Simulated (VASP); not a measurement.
# Rh in VASP: single point with PBE

Aim: the single point of Rh with PBE.

All numbers are computed with VASP 6.6.1; they aren't measurements. Logs are shortened: lines on timing, memory, paths and dates and some standing lists are left out, and cuts for length are marked.

### Step 1. The cell of the first run

The typed cell holds 6 atoms: a = 2.689 Å, b = 2.689 Å, c = 13.265 Å, α = 84.18°, β = 84.18°, γ = 60.00°.

### Step 2. Single point, PBE (the part above a cut slid along it)

INCAR reads:

```
SYSTEM = Rh
ALGO = Fast
EDIFF = 1E-6
ENCUT = 520
GGA = PE
ISIF = 2
ISMEAR = 0
KPAR = 4
LASPH = .TRUE.
LCHARG = .FALSE.
LREAL = .FALSE.
LWAVE = .FALSE.
NBANDS = 54
NELM = 100
PREC = Accurate
SIGMA = 0.15
```

KPOINTS reads:

```
k-points
0
G
  20 20 4
  0 0 0
```

POSCAR reads:

```
Rh
1.0
    1.9015500000     -1.9015500000      0.0000000000
    1.9015500000      0.0000000000     -1.9015500000
    8.8737732300      6.9724133850      6.9724133850
Rh
6
Direct
    0.6388972217      0.6388972217      0.0833166667
   -0.3055194450     -0.3055194450      0.9166500000
    0.2500138883      0.2500138883      0.2499833333
    0.4722472217      0.4722472217      0.5833166667
   -0.1388694450     -0.1388694450      0.4166500000
    0.0833638883      0.0833638883      0.7499833333
```

Potentials or basis: VASP PAW PBE potentials, release 64 (Rh_pv).

The run is started by

```sh
$ cat potpaw_PBE.64/Rh_pv/POTCAR > POTCAR
$ mpirun -np 4 vasp_std > vasp.out
```

OUTCAR:

```text
SYSTEM = Rh
   EDIFF = 1E-6
   ENCUT = 520
   GGA = PE
   ISIF = 2
   ISMEAR = 0
   LASPH = .TRUE.
   LREAL = .FALSE.
   NELM = 100
   PREC = Accurate

 ion  position               nearest neighbor table
   1  0.639  0.639  0.083-   2 2.20   3 2.69   3 2.69   3 2.69
   2  0.694  0.694  0.917-   1 2.20   6 2.69   6 2.69   6 2.69
   3  0.250  0.250  0.250-   1 2.69   1 2.69   1 2.69   5 2.69   5 2.69   5 2.69
   4  0.472  0.472  0.583-   6 2.69   6 2.69   6 2.69   5 2.69   5 2.69   5 2.69
   5  0.861  0.861  0.417-   3 2.69   4 2.69   3 2.69   3 2.69   4 2.69   4 2.69
   6  0.083  0.083  0.750-   4 2.69   4 2.69   4 2.69   2 2.69   2 2.69   2 2.69

  LATTYP: Found a trigonal (rhomboedric) cell.
 ALAT       =    13.2654795677
 COS(alpha) =     0.9794520407

  Lattice vectors:

 A1 = (   8.8737732300,   6.9724133850,   6.9724133850)
 A2 = (   6.9722232300,   8.8739633850,   6.9724133850)
 A3 = (   6.9722232300,   6.9724133850,   8.8739633850)

Analysis of symmetry for initial positions (statically):
=====================================================================
 Subroutine PRICEL returns:
 Original cell was already a primitive cell.

 Routine SETGRP: Setting up the symmetry group for a
 trigonal (rhombohedral) supercell.

 Subroutine GETGRP returns: Found  4 space group operations
 (whereof  2 operations were pure point group operations)
 out of a pool of 12 trial point group operations.

The static configuration has the point symmetry C_1h.
 The point group associated with its full space group is C_2h.

Analysis of symmetry for dynamics (positions and initial velocities):
=====================================================================
 Subroutine PRICEL returns:
 Original cell was already a primitive cell.

 Routine SETGRP: Setting up the symmetry group for a
 trigonal (rhombohedral) supercell.

 Subroutine GETGRP returns: Found  4 space group operations
 (whereof  2 operations were pure point group operations)
 out of a pool of 12 trial point group operations.

The dynamic configuration has the point symmetry C_1h.
 The point group associated with its full space group is C_2h.

 Subroutine INISYM returns: Found  4 space group operations
 (whereof  2 operations are pure point group operations),
 and found     1 'primitive' translations

----------------------------------------------------------------------------------------
[... 125 lines left out ...]
   EDIFFG = 0.1E-04   stopping-criterion for IOM
   NSW    =      0    number of steps for IOM
   IBRION =     -1    ionic relax: 0-MD 1-quasi-New 2-CG
   NFREE  =      0    steps in history (QN), initial steepest desc. (CG)
   ISIF   =      2    stress and relaxation
   ISYM   =      2    0-nonsym 1-usesym 2-fastsym
   POTIM  = 0.5000    time-step for ionic-motion
   TEBEG  =    0.0;   TEEND  =   0.0 temperature during run
   PSTRESS=    0.0 pullay stress
   NELECT =      90.0000    total number of electrons
   NUPDOWN=      -1.0000    fix difference up-down
   EMIN   =  10.00;   EMAX   =-10.00  energy-range for DOS
   EFERMI =   0.00;   METHOD = LEGACY
   ISMEAR =     0;   SIGMA  =   0.15  broadening in eV -4-tet -1-fermi 0-gaus
   EFERMI_NEDOS =   21; number of points for ismear=-14 and -15
   IALGO  =     68    algorithm
   IMIX   =      4    mixing-type and parameters
     AMIX     =   0.40;   BMIX     =  1.00
     AMIX_MAG =   1.60;   BMIX_MAG =  1.00
  volume/ion in A,a.u.               =      13.75        92.80
  Fermi-wavevector in a.u.,A,eV,Ry     =   1.685211  3.184586 38.639656  2.839935
  Thomas-Fermi vector in A             =   2.768095
   LORBIT       =      0    0 simple, 1 ext, 2 COOP (PROOUT), +10 PAW based schemes
   GGA     = PE    functional components
   LHFCALC =     F    Hartree Fock is set to
   AEXX    =    0.0000 exact exchange contribution
   IVDW    =     0    specifies the selected vdW correction
   LEPSILON=     F    determine dielectric tensor
   LRPA    =     F    only Hartree local field effects (RPA)
 non-spin polarized calculation
 RMM-DIIS sequential band-by-band and
 Gauss-broadening in eV      SIGMA  =   0.15
  energy-cutoff  :      520.00
  volume of cell :       82.51
 maximum number of plane-waves:      2258
   NGX =  9   NGY =  9   NGZ = 49

 number of electron      90.0000002 magnetization

 Free energy of the ion-electron system (eV)
  ---------------------------------------------------
  ext. energy  EPLUGINS =         0.00000000
  ---------------------------------------------------
  free energy    TOTEN  =       -42.68295725 eV

  energy without entropy =      -42.60101207  energy(sigma->0) =      -42.64198466

 E-fermi :  11.9282     XC(G=0): -14.0095

 val. band max:       11.9281335986   @ k =   0.3500   0.0000   0.0000
 cond. band min:      11.9284490862   @ k =  -0.3000   0.3000   0.5000
 fundamental gap:      0.0003154876
 Fermi energy:        11.9282440420

 k-point     1 :       0.0000    0.0000    0.0000
  band No.  band energies     occupation
      1     -35.8249      2.00000
      2     -35.0820      2.00000
      3     -34.9589      2.00000
      4     -34.6469      2.00000
      5     -34.5986      2.00000
      6     -34.5986      2.00000
[... 1357 lines left out ...]
     53      16.1068      0.00000
     54      20.0035      0.00000

 [... further k-points ...]

------------------------ aborting loop because EDIFF is reached ----------------------------------------

  FORCE on cell =-STRESS in cart. coord.  units (eV):
  Direction    XX          YY          ZZ          XY          YZ          ZX
  --------------------------------------------------------------------------------------
  -------------------------------------------------------------------------------------
  Total        6.3150638      6.3150278      6.3150278      2.9335775      2.9347858      2.9335775
  in kB      122.6263573    122.6256587    122.6256587     56.9644162     56.9878794     56.9644175
  external PRESSURE =     122.6258916 kB  Pullay stress =       0.0000000 kB

 VOLUME and BASIS-vectors are now :
 -----------------------------------------------------------------------------
  energy-cutoff  :      520.00
  volume of cell :       82.51
      direct lattice vectors                 reciprocal lattice vectors
     1.901550000 -1.901550000  0.000000000     0.160689087 -0.365197690  0.160689087
     1.901550000  0.000000000 -1.901550000     0.160689087  0.160689087 -0.365197690
     8.873773230  6.972413385  6.972413385     0.043823898  0.043823898  0.043823898

 POSITION                                       TOTAL-FORCE (eV/Angst)
 -----------------------------------------------------------------------------------
      3.16912     -0.63398     -0.63398         2.290162      2.291889      2.291889
     10.77532      5.07067      5.07067        -2.290162     -2.291889     -2.291889
      3.16912      1.26757      1.26757        -0.033561     -0.032988     -0.032988
      6.97222      3.16912      3.16912        -0.105637     -0.104641     -0.104641
      6.97222      1.26757      1.26757         0.105637      0.104641      0.104641
      6.97222      5.07067      5.07067         0.033561      0.032988      0.032988
 -----------------------------------------------------------------------------------
    total drift:                               -0.000073      0.000012      0.000012

  FREE ENERGIE OF THE ION-ELECTRON SYSTEM (eV)
  ---------------------------------------------------
  free  energy   TOTEN  =       -42.6829572472 eV

  energy  without entropy=      -42.6010120659  energy(sigma->0) =      -42.64198466
```

It took 9.3 min on 4 MPI ranks of Oxide Virtual Turin-like, shared host; peak memory 1.1 GiB.

Results:

| Item | Value |
| --- | --- |
| Free energy | -42.6830 eV |
| Pressure | 12.3 GPa |
| Largest force | 3.969 eV/Å |
| Band gap on the k mesh | zero (bands 45 and 46 overlap by 1.94 eV) |

Forces on the atoms (eV/Å):
```
Rh   2.290  2.292  2.292
Rh  -2.290 -2.292 -2.292
Rh  -0.034 -0.033 -0.033
Rh  -0.106 -0.105 -0.105
Rh   0.106  0.105  0.105
Rh   0.034  0.033  0.033
```

Stress tensor (GPa, compression positive):
```
12.26  5.70  5.70
 5.70 12.26  5.70
 5.70  5.70 12.26
```

Caveat: the cell differs from its parent crystal (the part above a cut slid along it); the cell stands under pressure; forces of over 1 eV/Å act on the atoms, so gaps and moduli don't describe the material at rest.
